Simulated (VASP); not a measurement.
Runs of VASP 6.6.1 on Th. The structure is that of space group Im-3m (No. 229), or close to it. The cells are those of the table. This isn't the form of Th at room conditions, which is fcc.

| task | cell | cutoff (eV) | gap on the mesh (eV) | pressure (GPa) |
| --- | --- | --- | --- | --- |
| electric field gradients | a = 3.595 Å, angles 109.5°, 1 atom | 400 | none | -4.8 |
| electric field gradients | a = 3.559 Å, angles 109.5°, 1 atom | 400 | none | -3.5 |
| single point | a = 3.629 Å, angles 109.5°, 1 atom | 500 | none | -5.9 |
| single point | a = 3.487 Å, angles 109.5°, 1 atom | 500 | none | (b) |
| electric field gradients | a = 3.523 Å, angles 109.5°, 1 atom | 400 | none | (a) |
| electric field gradients | a = 3.487 Å, angles 109.5°, 1 atom | 400 | none | -0.4 |
| single point | a = 3.595 Å, angles 109.5°, 1 atom | 500 | none | -4.8 |

Alike in all rows: level PBE; potentials or basis VASP PAW PBE potentials, release 64 (Th); no spin polarisation; k mesh 13 × 13 × 13; smearing fermi-dirac 0.03 eV.

Task: Estimate the missing entries.

Result: (a) -2.1; (b) -0.5.

Caveats: spin-orbit coupling is left out, which moves the levels of the heavy elements; the cell stands under tension (at least some runs).

A k mesh can miss the band edges, and the runs leave out spin-orbit coupling on Th.

A gap of «none» marks levels without a gap at the run's occupations.

Timing: 7 timed runs behind this took 17 to 29 s of wall time each (median 18 s), on one MPI rank of Intel Xeon Platinum 8259CL (Skylake/Cascade Lake). Launch command: `mpirun -np 1 vasp_std > vasp.out`. The hosts were shared with other jobs, which can slow a run.
